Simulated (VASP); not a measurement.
# Ca (I4/mmm) in VASP: a series of runs

The runs below take Ca through relaxation of cell and atoms, with r2SCAN.

All numbers are computed with VASP 6.6.1; they aren't measurements. Logs are shortened: lines on timing, memory, paths and dates and some standing lists are left out, and cuts for length are marked.

### 1 The cell of the first run

It takes space group I4/mmm (No. 139, tetragonal). The conventional cell has a = 4.410 Å, b = 4.410 Å, c = 4.392 Å, α = 90.00°, β = 90.00°, γ = 90.00°. Ca (site symmetry 4/mmm) has 14 Ca at 3.81 to 4.41 Å within 5.0 Å.

This isn't the form of Ca at room conditions, which is fcc.

### 2 Relaxation of cell and atoms, r2SCAN, target pressure 20 GPa, at which the enthalpy is minimised

The input, POSCAR:

```
Ca
1.0
   -2.2052049036      2.2052049036      2.1961148100
    2.2052049036     -2.2052049036      2.1961148100
    2.2052049036      2.2052049036     -2.1961148100
Ca
1
Direct
    0.5000000000      0.5000000000      0.0000000000
```

The input, INCAR.step1:

```
PREC     = Accurate       # precision mode
ENCUT    = 600            # plane-wave cutoff, eV
ISMEAR   = -1             # smearing method
SIGMA    = 0.05           # smearing width, eV
LREAL    = False          # projectors in reciprocal space
LASPH    = True           # aspherical terms in the spheres
NELM     = 80             # most SCF steps
GGA      = PE             # functional
ALGO     = Normal         # electronic algorithm
EDIFF    = 1E-4           # SCF threshold, eV
LWAVE    = True           # write WAVECAR
LCHARG   = False          # write CHGCAR
```

The input, INCAR.step2:

```
PREC     = Accurate       # precision mode
ENCUT    = 600            # plane-wave cutoff, eV
EDIFF    = 1E-6           # SCF threshold, eV
ISMEAR   = -1             # smearing method
SIGMA    = 0.05           # smearing width, eV
LREAL    = False          # projectors in reciprocal space
LASPH    = True           # aspherical terms in the spheres
NELM     = 80             # most SCF steps
ALGO     = Normal         # electronic algorithm
ISIF     = 3              # what is computed and relaxed
LWAVE    = False          # write WAVECAR
LCHARG   = False          # write CHGCAR
METAGGA  = R2SCAN         # meta-GGA
LMIXTAU  = True         
IBRION   = 2              # ionic algorithm
NSW      = 60             # ionic steps
EDIFFG   = -0.01          # ionic threshold
PSTRESS  = 200.0        
ISTART   = 1
```

The input, KPOINTS:

```
regular mesh
0
Gamma
  9 9 9
```

Potentials or basis: VASP PAW PBE potentials, release 64 (Ca_sv).

The run is started by

```console
$ cat potpaw_PBE.64/Ca_sv/POTCAR > POTCAR
$ cp INCAR.step1 INCAR
$ mpirun -np 1 vasp_std > vasp.out
$ cp INCAR.step2 INCAR
$ mpirun -np 1 vasp_std > vasp.out
```

OUTCAR:

```text
PREC = Accurate
   ENCUT = 600
   EDIFF = 1E-6
   ISMEAR = -1
   LREAL = False
   LASPH = True
   NELM = 80
   ISIF = 3
   METAGGA = R2SCAN
   IBRION = 2
   NSW = 60
   EDIFFG = -0.01
   PSTRESS = 200.0
   ISTART = 1

 ion  position               nearest neighbor table
   1  0.500  0.500  0.000-

  LATTYP: Found a body centered tetragonal cell.
 ALAT       =     4.4104098072
 C/A-ratio  =     0.9958778916

  Lattice vectors:

 A1 = (  -2.2052049036,   2.2052049036,   2.1961148100)
 A2 = (   2.2052049036,  -2.2052049036,   2.1961148100)
 A3 = (   2.2052049036,   2.2052049036,  -2.1961148100)

Analysis of symmetry for initial positions (statically):
=====================================================================
 Subroutine PRICEL returns:
 Original cell was already a primitive cell.

 Routine SETGRP: Setting up the symmetry group for a
 body centered tetragonal supercell.

 Subroutine GETGRP returns: Found 16 space group operations
 (whereof 16 operations were pure point group operations)
 out of a pool of 16 trial point group operations.

The static configuration has the point symmetry D_4h.

Analysis of symmetry for dynamics (positions and initial velocities):
=====================================================================
 Subroutine PRICEL returns:
 Original cell was already a primitive cell.

 Routine SETGRP: Setting up the symmetry group for a
 body centered tetragonal supercell.

 Subroutine GETGRP returns: Found 16 space group operations
 (whereof 16 operations were pure point group operations)
 out of a pool of 16 trial point group operations.

The dynamic configuration has the point symmetry D_4h.

 Subroutine INISYM returns: Found 16 space group operations
 (whereof 16 operations are pure point group operations),
 and found     1 'primitive' translations

----------------------------------------------------------------------------------------

                                     Primitive cell

  volume of cell :      42.7182

  direct lattice vectors                    reciprocal lattice vectors
    -2.205204904  2.205204904  2.196114810     0.000000000  0.226736300  0.227674800
     2.205204904 -2.205204904  2.196114810     0.226736300  0.000000000  0.227674800
     2.205204904  2.205204904 -2.196114810     0.226736300  0.226736300  0.000000000

  length of vectors
     3.814285987  3.814285987  3.814285987     0.321317855  0.321317855  0.320653550

  position of ions in fractional coordinates (direct lattice)
     0.500000000  0.500000000  0.000000000

[... 58 lines left out ...]
   number of dos      NEDOS =    301   number of ions     NIONS =      1
   total plane-waves  NPLWV =  27000
   dimension x,y,z NGX =    30 NGY =   30 NGZ =   30
   dimension x,y,z NGXF=    60 NGYF=   60 NGZF=   60
   ions per type =               1
   NGX,Y,Z   is equivalent  to a cutoff of  13.08, 13.08, 13.08 a.u.
   NGXF,Y,Z  is equivalent  to a cutoff of  26.15, 26.15, 26.15 a.u.
 SYSTEM =  unknown system
   PREC   = accura    normal or accurate (medium, high low for compatibility)
   ISTART =      1    job   : 0-new  1-cont  2-samecut
   ICHARG =      0    charge: 1-file 2-atom 10-const
   ISPIN  =      1    spin polarized calculation?
   LNONCOLLINEAR =      F non collinear calculations
   LSORBIT =      F    spin-orbit coupling
   LASPH  =      T    aspherical Exc in radial PAW
   ENCUT  =  600.0 eV  44.10 Ry    6.64 a.u.   7.62  7.62  7.62*2*pi/ulx,y,z
   NELM   =     80;   NELMIN=  2; NELMDL=  0     # of ELM steps
   EDIFF  = 0.1E-05   stopping-criterion for ELM
   LREAL  =      F    real-space projection
   EDIFFG = -.1E-01   stopping-criterion for IOM
   NSW    =     60    number of steps for IOM
   IBRION =      2    ionic relax: 0-MD 1-quasi-New 2-CG
   NFREE  =      1    steps in history (QN), initial steepest desc. (CG)
   ISIF   =      3    stress and relaxation
   ISYM   =      2    0-nonsym 1-usesym 2-fastsym
   POTIM  = 0.5000    time-step for ionic-motion
   TEBEG  =    0.0;   TEEND  =   0.0 temperature during run
   PSTRESS=  200.0 pullay stress
   NELECT =      10.0000    total number of electrons
   NUPDOWN=      -1.0000    fix difference up-down
   EMIN   =  10.00;   EMAX   =-10.00  energy-range for DOS
   EFERMI =   0.00;   METHOD = LEGACY
   ISMEAR =    -1;   SIGMA  =   0.05  broadening in eV -4-tet -1-fermi 0-gaus
   EFERMI_NEDOS =   21; number of points for ismear=-14 and -15
   IALGO  =     38    algorithm
   IMIX   =      4    mixing-type and parameters
     AMIX     =   0.40;   BMIX     =  1.00
     AMIX_MAG =   1.60;   BMIX_MAG =  1.00
  volume/ion in A,a.u.               =      42.72       288.28
  Fermi-wavevector in a.u.,A,eV,Ry     =   1.008952  1.906643 13.850516  1.017984
  Thomas-Fermi vector in A             =   2.141851
   LORBIT       =      0    0 simple, 1 ext, 2 COOP (PROOUT), +10 PAW based schemes
   METAGGA = R2SCAN    functional components
   LHFCALC =     F    Hartree Fock is set to
   AEXX    =    0.0000 exact exchange contribution
   IVDW    =     0    specifies the selected vdW correction
   LEPSILON=     F    determine dielectric tensor
   LRPA    =     F    only Hartree local field effects (RPA)
 conjugate gradient relaxation of ions
 non-spin polarized calculation
  energy-cutoff  :      600.00
  volume of cell :       42.72
 maximum number of plane-waves:      1448
   NGX = 15   NGY = 15   NGZ = 15

--------------------------------------- Ionic step        1  -------------------------------------------

 number of electron      10.0000001 magnetization

 Free energy of the ion-electron system (eV)
  ---------------------------------------------------
  ext. energy  EPLUGINS =         0.00000000
  ---------------------------------------------------
  free energy    TOTEN  =        -7.02251669 eV

  energy without entropy =       -7.01045659  energy(sigma->0) =       -7.01648664

 E-fermi :   2.0093     XC(G=0):  -8.1800

 val. band max:        1.9485757712   @ k =   0.2222   0.2222   0.2222
 cond. band min:       2.0223213874   @ k =  -0.4444  -0.4444   0.2222
 fundamental gap:      0.0737456162
 Fermi energy:         2.0092522197

 k-point     1 :       0.0000    0.0000    0.0000
  band No.  band energies     occupation
      1     -41.8691      2.00000
      2     -21.8968      2.00000
      3     -21.8964      2.00000
      4     -21.8963      2.00000
      5      -2.3124      2.00000
      6       4.6299      0.00000
      7       4.6495      0.00000
      8       4.6495      0.00000
      9       5.7120      0.00000
[... 425 lines left out ...]
--------------------------------------- Ionic step        5  -------------------------------------------

 number of electron      10.0000000 magnetization

 Free energy of the ion-electron system (eV)
  ---------------------------------------------------
  ext. energy  EPLUGINS =         0.00000000
  ---------------------------------------------------
  free energy    TOTEN  =        -6.24405491 eV

  energy without entropy =       -6.23842808  energy(sigma->0) =       -6.24124149

 E-fermi :   4.4109     XC(G=0): -10.0896

 val. band max:        4.3766801032   @ k =  -0.3333  -0.4444   0.2222
 cond. band min:       4.4134548060   @ k =  -0.3333  -0.4444   0.1111
 fundamental gap:      0.0367747028
 Fermi energy:         4.4109292968

 k-point     1 :       0.0000    0.0000    0.0000
  band No.  band energies     occupation
      1     -38.2149      2.00000
      2     -17.9956      2.00000
      3     -17.9947      2.00000
      4     -17.9947      2.00000
      5      -0.4662      2.00000
      6       7.9013      0.00000
      7       7.9299      0.00000
      8       7.9299      0.00000
      9       9.5817      0.00000
[... 308 lines left out ...]
  energy  without entropy=       -6.2384280786  energy(sigma->0) =       -6.24124149

  enthalpy is  TOTEN    =        -3.0845190429 eV   P V=        3.1595358680

 reached required accuracy - stopping structural energy minimisation
```

Run time: 4.2 min. Hardware: 1 thread of Intel Xeon 6975P-C (Granite Rapids), shared host; peak memory 0.21 GiB.

What came out:

```
Free energy                                                : -6.2441 eV
Relaxed volume                                             : 25.31 Å³/atom
Relaxed cell                                               : a = 3.204 Å, b = 3.204 Å, c = 3.204 Å, α = 109.37°, β = 109.37°, γ = 109.67°
Space group after relaxing (to 0.1 Å)                      : Im-3m (No. 229)
Energy change on relaxing (the run minimises the enthalpy) : +778.5 meV/atom
Ionic steps                                                : 5
Pressure after relaxing                                    : 20.0 GPa
Band gap on the k mesh                                     : zero (bands 5 and 6 overlap by 1.24 eV)
```

The path:
```csv
step,energy change (eV),largest force (eV/Å),pressure (GPa),volume (Å³)
1,0.0000,0.0000,0.33,42.72
2,2.3448,0.0000,52.33,17.81
3,0.7492,0.0000,19.33,25.55
4,0.7843,0.0000,20.09,25.26
5,0.7785,0.0000,19.95,25.31
```

Final structure:
```xyz
1
Lattice="-1.8519 1.8519 1.8451 1.8519 -1.8519 1.8451 1.8519 1.8519 -1.8451" Properties=species:S:1:pos:R:3 pbc="T T T"
Ca    0.0000    0.0000    1.8451
```

Levels at points of the mesh, in eV from the Fermi level:
| k point | band 3 | band 4 | band 5 | band 6 | band 7 | band 8 |
| --- | --- | --- | --- | --- | --- | --- |
| (0.00, 0.00, 0.00) | -22.41 | -22.41 | -4.88 | 3.49 | 3.52 | 3.52 |

Caveat: the cell is relaxed towards a set pressure, so the run minimises the enthalpy, not the energy; the volume moved by over 15 % at a fixed basis, so the end points are rough; the PAW data sets were made with another functional, which shifts forces and pressure a little.

### 3 Relaxation of cell and atoms, r2SCAN, target pressure 30 GPa, at which the enthalpy is minimised

POSCAR is that of step 2.

The input, INCAR.step1:

```
SYSTEM = Ca
PREC = Accurate
ENCUT = 600
ISMEAR = -1
SIGMA = 0.05
LREAL = .FALSE.
LASPH = .TRUE.
NELM = 80
GGA = PE
ALGO = Normal
EDIFF = 1E-4
LWAVE = .TRUE.
LCHARG = .FALSE.
```

The input, INCAR.step2:

```
SYSTEM = Ca
PREC = Accurate
ENCUT = 600
EDIFF = 1E-6
ISMEAR = -1
SIGMA = 0.05
LREAL = .FALSE.
LASPH = .TRUE.
NELM = 80
ALGO = Normal
ISIF = 3
LWAVE = .FALSE.
LCHARG = .FALSE.
METAGGA = R2SCAN
LMIXTAU = .TRUE.
IBRION = 2
NSW = 60
EDIFFG = -0.01
PSTRESS = 300.0
ISTART = 1
```

The input, KPOINTS:

```
regular mesh
0
G
  9 9 9
  0 0 0
```

Potentials or basis: VASP PAW PBE potentials, release 64 (Ca_sv).

The run is started by

```console
$ cat potpaw_PBE.64/Ca_sv/POTCAR > POTCAR
$ cp INCAR.step1 INCAR
$ mpirun -np 1 vasp_std > vasp.out
$ cp INCAR.step2 INCAR
$ mpirun -np 1 vasp_std > vasp.out
```

It took 9.9 min on 1 thread of Intel Xeon 6975P-C (Granite Rapids), shared host; peak memory 0.22 GiB.

It converged, with:

```yaml
Free_energy: -5.7689 eV
Relaxed_volume: 22.23 Å³/atom
Relaxed_cell: a = 3.068 Å, b = 3.068 Å, c = 3.068 Å, α = 109.45°, β = 109.45°, γ = 109.51°
Space_group_after_relaxing_to_0.1_Å: Im-3m (No. 229)
Energy_change_on_relaxing_the_run_minimises_the_enthalpy: +1253.6 meV/atom
Ionic_steps: 14
Pressure_after_relaxing: 30.0 GPa
Band_gap_on_the_k_mesh: zero (bands 5 and 6 overlap by 1.76 eV)
```

The path:
| step | energy change (eV) | largest force (eV/Å) | pressure (GPa) | volume (Å³) |
| --- | --- | --- | --- | --- |
| 1 | 0.0000 | 0.0000 | 0.33 | 42.72 |
| 2 | 6.8590 | 0.0000 | 154.72 | 10.10 |
| 3 | 0.8597 | 0.0000 | 21.71 | 24.69 |
| 4 | 1.2744 | 0.0000 | 30.41 | 22.12 |
| 5 | 1.2135 | 0.0000 | 29.20 | 22.44 |
| 6 | 1.2144 | 0.0000 | 29.23 | 22.44 |
| 7 | 1.2170 | 0.0000 | 29.25 | 22.43 |
| 8 | 1.2176 | 0.0000 | 29.28 | 22.42 |
| 9 | 1.2194 | 0.0000 | 29.31 | 22.41 |
| 10 | 1.2231 | 0.0000 | 29.38 | 22.39 |
| 11 | 1.2306 | 0.0000 | 29.54 | 22.35 |
| 12 | 1.2455 | 0.0000 | 29.84 | 22.27 |
| 13 | 1.2758 | 0.0000 | 30.45 | 22.11 |
| 14 | 1.2536 | 0.0000 | 30.00 | 22.23 |

Final structure:
```yaml
crystal:
  lattice:
    - [-1.77165, 1.77165, 1.77034]
    - [1.77165, -1.77165, 1.77034]
    - [1.77165, 1.77165, -1.77034]
  atoms:
    - { symbol: Ca, position: [0.50000, 0.50000, 0.00000] }
```

Levels at points of the mesh, in eV from the Fermi level:
| k point | band 1 | band 2 | band 3 | band 4 | band 5 | band 6 | band 7 | band 8 | band 9 |
| --- | --- | --- | --- | --- | --- | --- | --- | --- | --- |
| (0.00, 0.00, 0.00) | -42.48 | -22.08 | -22.08 | -22.08 | -4.88 | 3.64 | 3.65 | 3.65 | 5.52 |

Caveat: the cell is relaxed towards a set pressure, so the run minimises the enthalpy, not the energy; the volume moved by over 15 % at a fixed basis, so the end points are rough; the PAW data sets were made with another functional, which shifts forces and pressure a little.

The gap in the log of VASP goes by the Fermi energy; the results here count the filled bands.